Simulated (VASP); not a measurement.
## ZnS (buck sheet): single point with PBE

ZnS (buck sheet), a slab with vacuum:

```xyz
2
Lattice="3.8861 0.0000 0.0000 -1.9430 3.3655 0.0000 0.0000 0.0000 24.7389" Properties=species:S:1:pos:R:3 pbc="T T T"
Zn    0.0000    2.2436    9.2346
S     1.9430    1.1218    9.2348
```

```yaml
Program: VASP 6.6.1
Task: single point
Functional: PBE
Potentials_or_basis: VASP PAW PBE potentials, release 64 (Zn, S)
Cutoff: 520 eV
k_mesh: 6 × 6 × 1
Occupations: gaussian, width 0.02 eV
Spin: no spin polarisation
```

The band gap on the k mesh is 2.55 eV, direct.

Levels at points of the mesh, in eV from the valence-band top:
| k point | band 7 | band 8 | band 9 | band 10 | band 11 | band 12 |
| --- | --- | --- | --- | --- | --- | --- |
| (0.00, 0.00, 0.00) | -1.57 | 0.00 | 0.00 | 2.55 | 5.53 | 5.63 |
| (0.50, 0.00, 0.00) | -4.18 | -1.50 | -0.28 | 4.14 | 4.74 | 8.21 |

Wall time 55 s on 1 thread of Intel(R) Xeon(R) Platinum 8375C CPU @ 2.90GHz (Ice Lake), on a shared host, peak memory 0.41 GiB.
